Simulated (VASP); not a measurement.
# InAs3 (I4/mmm) in VASP: relaxation of cell and atoms with PBE

Aim: the relaxation of cell and atoms of InAs3 with PBE.

All numbers are computed with VASP 6.6.1; they aren't measurements. Logs are shortened: lines on timing, memory, paths and dates and some standing lists are left out, and cuts for length are marked.

## 1. The cell of the first run

The structure is tetragonal, space group I4/mmm (No. 139). Conventional cell: a = 4.271 Å, b = 4.271 Å, c = 9.539 Å, α = 90.00°, β = 90.00°, γ = 90.00°. In (site symmetry 4/mmm) has 12 As at 3.02 to 3.20 Å within 4.0 Å. Within 4.0 Å of As (site symmetry 4/mmm) lie 4 In at 3.02 Å and 8 As at 3.20 Å. Within 4.0 Å of As (site symmetry -4m2) lie 8 As at 3.02 to 3.20 Å and 4 In at 3.20 Å.

## 2. Relaxation of cell and atoms, PBE

File INCAR:

```
SYSTEM = InAs3
PREC     = Accurate       ! precision mode
ENCUT    = 500            ! plane-wave cutoff, eV
EDIFF    = 1E-7           ! SCF threshold, eV
ISMEAR   = 0              ! smearing method
SIGMA    = 0.1            ! smearing width, eV
LREAL    = .FALSE.        ! projectors in reciprocal space
LASPH    = .TRUE.         ! aspherical terms in the spheres
NELM     = 120            ! most SCF steps
ALGO     = Normal         ! electronic algorithm
ISIF     = 3              ! what is computed and relaxed
LWAVE    = .FALSE.        ! write WAVECAR
LCHARG   = .FALSE.        ! write CHGCAR
GGA      = PE             ! functional
IBRION   = 2              ! ionic algorithm
NSW      = 100            ! ionic steps
EDIFFG   = -0.01          ! ionic threshold
GGA_COMPAT= .FALSE.      
NELMIN   = 4
```

File KPOINTS:

```
Automatic mesh
0
G
  16 16 16
  0 0 0
```

File POSCAR:

```
InAs3
1.0
   -2.1352579561      2.1352579561      4.7696671227
    2.1352579561     -2.1352579561      4.7696671227
    2.1352579561      2.1352579561     -4.7696671227
In As
1 3
Direct
    0.0000000000      0.0000000000      0.0000000000
    0.5000000000      0.5000000000      0.0000000000
    0.2500000000      0.7500000000      0.5000000000
    0.7500000000      0.2500000000      0.5000000000
```

Potentials or basis: VASP PAW PBE potentials, release 64 (In_d, As).

Started as:

```bash
$ cat potpaw_PBE.64/In_d/POTCAR potpaw_PBE.64/As/POTCAR > POTCAR
$ mpirun -np 1 vasp_std > vasp.out
```

OUTCAR:

```text
SYSTEM = InAs3
   PREC = Accurate
   ENCUT = 500
   EDIFF = 1E-7
   ISMEAR = 0
   LREAL = .FALSE.
   LASPH = .TRUE.
   NELM = 120
   ISIF = 3
   GGA = PE
   IBRION = 2
   NSW = 100
   EDIFFG = -0.01
   NELMIN = 4

 ion  position               nearest neighbor table
   1  0.000  0.000  0.000-   2 3.02   2 3.02   2 3.02   2 3.02   4 3.20   4 3.20   3 3.20   3 3.20
                             4 3.20   3 3.20   4 3.20   3 3.20
   2  0.500  0.500  0.000-   1 3.02   1 3.02   1 3.02   1 3.02
   3  0.250  0.750  0.500-   1 3.20   1 3.20   1 3.20   1 3.20
   4  0.750  0.250  0.500-   1 3.20   1 3.20   1 3.20   1 3.20

  LATTYP: Found a body centered tetragonal cell.
 ALAT       =     4.2705159122
 C/A-ratio  =     2.2337662338

  Lattice vectors:

 A1 = (  -2.1352579561,   2.1352579561,   4.7696671227)
 A2 = (   2.1352579561,  -2.1352579561,   4.7696671227)
 A3 = (   2.1352579561,   2.1352579561,  -4.7696671227)

Analysis of symmetry for initial positions (statically):
=====================================================================
 Subroutine PRICEL returns:
 Original cell was already a primitive cell.

 Routine SETGRP: Setting up the symmetry group for a
 body centered tetragonal supercell.

 Subroutine GETGRP returns: Found 16 space group operations
 (whereof 16 operations were pure point group operations)
 out of a pool of 16 trial point group operations.

The static configuration has the point symmetry D_4h.

Analysis of symmetry for dynamics (positions and initial velocities):
=====================================================================
 Subroutine PRICEL returns:
 Original cell was already a primitive cell.

 Routine SETGRP: Setting up the symmetry group for a
 body centered tetragonal supercell.

 Subroutine GETGRP returns: Found 16 space group operations
 (whereof 16 operations were pure point group operations)
 out of a pool of 16 trial point group operations.

The dynamic configuration has the point symmetry D_4h.

 Subroutine INISYM returns: Found 16 space group operations
 (whereof 16 operations are pure point group operations),
 and found     1 'primitive' translations

----------------------------------------------------------------------------------------

                                     Primitive cell

  volume of cell :      86.9859

  direct lattice vectors                    reciprocal lattice vectors
    -2.135257956  2.135257956  4.769667123     0.000000000  0.234163745  0.104829118
     2.135257956 -2.135257956  4.769667123     0.234163745  0.000000000  0.104829118
     2.135257956  2.135257956 -4.769667123     0.234163745  0.234163745  0.000000000

  length of vectors
     5.645208370  5.645208370  5.645208370     0.256557603  0.256557603  0.331157544

  position of ions in fractional coordinates (direct lattice)
     0.000000000  0.000000000  0.000000000
     0.500000000  0.500000000  0.000000000
     0.250000000  0.750000000  0.500000000
     0.750000000  0.250000000  0.500000000

  ion indices of the primitive-cell ions
   primitive index   ion index
                 1           1
                 2           2
                 3           3
                 4           4

----------------------------------------------------------------------------------------

 KPOINTS: Automatic mesh

Automatic generation of k-mesh.
 Grid dimensions read from file:
 generate k-points for:   16   16   16

 Generating k-lattice:

  Cartesian coordinates                     Fractional coordinates (reciprocal lattice)
     0.000000000  0.014635234  0.006551820     0.062500000  0.000000000 -0.000000000
     0.014635234  0.000000000  0.006551820     0.000000000  0.062500000 -0.000000000
     0.014635234  0.014635234  0.000000000     0.000000000  0.000000000  0.062500000

  Length of vectors
     0.016034850  0.016034850  0.020697347

  Shift w.r.t. Gamma in fractional coordinates (k-lattice)
     0.000000000  0.000000000  0.000000000

 Subroutine IBZKPT returns following result:
 ===========================================

 Found    349 irreducible k-points:

 Following reciprocal coordinates:
            Coordinates               Weight
  0.000000  0.000000  0.000000      1.000000
  0.062500 -0.000000  0.000000      8.000000
  0.125000 -0.000000  0.000000      8.000000
  0.187500  0.000000  0.000000      8.000000
  0.250000 -0.000000  0.000000      8.000000
  0.312500  0.000000 -0.000000      8.000000
[... 16 lines left out ...]
 -0.125000  0.062500  0.000000     16.000000
 -0.062500  0.062500  0.000000      4.000000
 [... further k-points ...]
   k-points           NKPTS =    349   k-points in BZ     NKDIM =    349   number of bands    NBANDS=     18
   number of dos      NEDOS =    301   number of ions     NIONS =      4
   total plane-waves  NPLWV =  74088
   dimension x,y,z NGX =    42 NGY =   42 NGZ =   42
   dimension x,y,z NGXF=    84 NGYF=   84 NGZF=   84
   ions per type =               1   3
   NGX,Y,Z   is equivalent  to a cutoff of  12.37, 12.37, 12.37 a.u.
   NGXF,Y,Z  is equivalent  to a cutoff of  24.74, 24.74, 24.74 a.u.
 SYSTEM =  InAs3
   PREC   = accura    normal or accurate (medium, high low for compatibility)
   ISTART =      0    job   : 0-new  1-cont  2-samecut
   ICHARG =      2    charge: 1-file 2-atom 10-const
   ISPIN  =      1    spin polarized calculation?
   LNONCOLLINEAR =      F non collinear calculations
   LSORBIT =      F    spin-orbit coupling
   LASPH  =      T    aspherical Exc in radial PAW
   ENCUT  =  500.0 eV  36.75 Ry    6.06 a.u.  10.29 10.29 10.29*2*pi/ulx,y,z
   NELM   =    120;   NELMIN=  4; NELMDL= -5     # of ELM steps
   EDIFF  = 0.1E-06   stopping-criterion for ELM
   LREAL  =      F    real-space projection
   EDIFFG = -.1E-01   stopping-criterion for IOM
   NSW    =    100    number of steps for IOM
   IBRION =      2    ionic relax: 0-MD 1-quasi-New 2-CG
   NFREE  =      1    steps in history (QN), initial steepest desc. (CG)
   ISIF   =      3    stress and relaxation
   ISYM   =      2    0-nonsym 1-usesym 2-fastsym
   POTIM  = 0.5000    time-step for ionic-motion
   TEBEG  =    0.0;   TEEND  =   0.0 temperature during run
   PSTRESS=    0.0 pullay stress
   NELECT =      28.0000    total number of electrons
   NUPDOWN=      -1.0000    fix difference up-down
   EMIN   =  10.00;   EMAX   =-10.00  energy-range for DOS
   EFERMI =   0.00;   METHOD = LEGACY
   ISMEAR =     0;   SIGMA  =   0.10  broadening in eV -4-tet -1-fermi 0-gaus
   EFERMI_NEDOS =   21; number of points for ismear=-14 and -15
   IALGO  =     38    algorithm
   IMIX   =      4    mixing-type and parameters
     AMIX     =   0.40;   BMIX     =  1.00
     AMIX_MAG =   1.60;   BMIX_MAG =  1.00
  volume/ion in A,a.u.               =      21.75       146.75
  Fermi-wavevector in a.u.,A,eV,Ry     =   1.121961  2.120200 17.126979  1.258797
  Thomas-Fermi vector in A             =   2.258618
   LORBIT       =      0    0 simple, 1 ext, 2 COOP (PROOUT), +10 PAW based schemes
   GGA     = PE    functional components
   LHFCALC =     F    Hartree Fock is set to
   AEXX    =    0.0000 exact exchange contribution
   IVDW    =     0    specifies the selected vdW correction
   LEPSILON=     F    determine dielectric tensor
   LRPA    =     F    only Hartree local field effects (RPA)
 conjugate gradient relaxation of ions
 non-spin polarized calculation
 Gauss-broadening in eV      SIGMA  =   0.10
  energy-cutoff  :      500.00
  volume of cell :       86.99
 maximum number of plane-waves:      2230
 NGX is ok and might be reduce to    42

--------------------------------------- Ionic step        1  -------------------------------------------

 number of electron      28.0000005 magnetization

 Free energy of the ion-electron system (eV)
  ---------------------------------------------------
  ext. energy  EPLUGINS =         0.00000000
  ---------------------------------------------------
  free energy    TOTEN  =       -15.07575705 eV

  energy without entropy =      -15.06492282  energy(sigma->0) =      -15.07033994

------------------------ aborting loop because EDIFF is reached ----------------------------------------

  FORCE on cell =-STRESS in cart. coord.  units (eV):
  Direction    XX          YY          ZZ          XY          YZ          ZX
  --------------------------------------------------------------------------------------
  -------------------------------------------------------------------------------------
  Total       -1.3061828     -1.3061828      0.1664068      0.0000000      0.0000000      0.0000000
  in kB      -24.0583472    -24.0583472      3.0650173      0.0000000      0.0000000      0.0000000
  external PRESSURE =     -15.0172257 kB  Pullay stress =       0.0000000 kB
[... 95 lines left out ...]
  FREE ENERGIE OF THE ION-ELECTRON SYSTEM (eV)
  ---------------------------------------------------
  free  energy   TOTEN  =       -15.1033762400 eV

  energy  without entropy=      -15.0935960326  energy(sigma->0) =      -15.09848614

[... ionic steps 4 to 10 ...]

--------------------------------------- Ionic step       11  -------------------------------------------

 number of electron      28.0000002 magnetization

------------------------ aborting loop because EDIFF is reached ----------------------------------------

  FORCE on cell =-STRESS in cart. coord.  units (eV):
  Direction    XX          YY          ZZ          XY          YZ          ZX
  --------------------------------------------------------------------------------------
  -------------------------------------------------------------------------------------
  Total       -0.2165029     -0.2165029      0.0130085      0.0000000     -0.0000000      0.0000000
  in kB       -3.9703689     -3.9703689      0.2385573      0.0000000     -0.0000000      0.0000000
  external PRESSURE =      -2.5673935 kB  Pullay stress =       0.0000000 kB
[... 61 lines left out ...]
  energy  without entropy=      -15.2234598066  energy(sigma->0) =      -15.22847852

--------------------------------------- Ionic step       13  -------------------------------------------

 number of electron      28.0000005 magnetization

 Free energy of the ion-electron system (eV)
  ---------------------------------------------------
  ext. energy  EPLUGINS =         0.00000000
  ---------------------------------------------------
  free energy    TOTEN  =       -15.23360401 eV

  energy without entropy =      -15.22356614  energy(sigma->0) =      -15.22858507

 E-fermi :   6.1210     XC(G=0): -10.3727

 val. band max:        6.1146221019   @ k =  -0.2500  -0.2500   0.0625
 cond. band min:       6.1236147971   @ k =  -0.1875   0.1875   0.0625
 fundamental gap:      0.0089926951
 Fermi energy:         6.1210240593

 k-point     1 :       0.0000    0.0000    0.0000
  band No.  band energies     occupation
      1      -8.5140      2.00000
      2      -8.3811      2.00000
      3      -8.3559      2.00000
      4      -8.3346      2.00000
      5      -8.3346      2.00000
      6      -7.5269      2.00000
[... 10 lines left out ...]
     17      10.2742      0.00000
     18      10.2742      0.00000
[... 466 lines left out ...]
      2      -8.3768      2.00000
      3      -8.3615      2.00000
      4      -8.3363      2.00000
      5      -8.3362      2.00000
      6      -7.4612      2.00000
[... 10 lines left out ...]
     17       9.4621      0.00000
     18      10.3378      0.00000

 [... further k-points ...]

------------------------ aborting loop because EDIFF is reached ----------------------------------------

  FORCE on cell =-STRESS in cart. coord.  units (eV):
  Direction    XX          YY          ZZ          XY          YZ          ZX
  --------------------------------------------------------------------------------------
  -------------------------------------------------------------------------------------
  Total        0.0168390      0.0168390      0.0195079      0.0000000      0.0000000      0.0000000
  in kB        0.3095210      0.3095210      0.3585800      0.0000000      0.0000000      0.0000000
  external PRESSURE =       0.3258740 kB  Pullay stress =       0.0000000 kB
[... 19 lines left out ...]
  FREE ENERGIE OF THE ION-ELECTRON SYSTEM (eV)
  ---------------------------------------------------
  free  energy   TOTEN  =       -15.2336040069 eV

  energy  without entropy=      -15.2235661391  energy(sigma->0) =      -15.22858507

 reached required accuracy - stopping structural energy minimisation
```

Wall time 76 min (1 thread of AMD EPYC 9755, shared host); peak memory 0.67 GiB.

What came out:

- Free energy: -15.2336 eV
- Relaxed volume: 21.79 Å³/atom
- Relaxed cell: a = 6.186 Å, b = 6.186 Å, c = 6.186 Å, α = 142.50°, β = 142.50°, γ = 54.08°
- Space group after relaxing (to 0.1 Å): I4/mmm (No. 139)
- Energy gained by relaxing: 39.5 meV/atom
- Ionic steps: 13
- Pressure after relaxing: 0.0 GPa
- Band gap on the k mesh: zero (bands 14 and 15 overlap by 2.05 eV)

The path:
```csv
step,energy change (eV),largest force (eV/Å),pressure (GPa),volume (Å³)
1,0.0000,0.0000,-1.50,86.99
2,-0.0262,0.0000,0.48,84.44
3,-0.0276,0.0000,1.06,83.76
4,-0.0523,0.0000,1.11,83.82
5,-0.1123,0.0000,1.74,83.75
6,0.0022,0.0000,5.98,82.55
7,-0.1266,0.0000,2.33,83.59
8,-0.1541,0.0000,0.25,86.41
9,-0.1556,0.0000,-0.38,87.38
10,-0.1556,0.0000,-0.32,87.29
11,-0.1571,0.0000,-0.26,87.37
12,-0.1577,0.0000,-0.16,87.45
13,-0.1578,0.0000,0.03,87.16
```

Final structure:
```
CELL_PARAMETERS angstrom
-1.98866 1.98866 5.51003
1.98866 -1.98866 5.51003
1.98866 1.98866 -5.51003
ATOMIC_POSITIONS crystal
In 0.00000 0.00000 0.00000
As 0.50000 0.50000 0.00000
As 0.25000 0.75000 0.50000
As 0.75000 0.25000 0.50000
```

Caveat: spin-orbit coupling is left out, which moves the levels of the heavy elements.
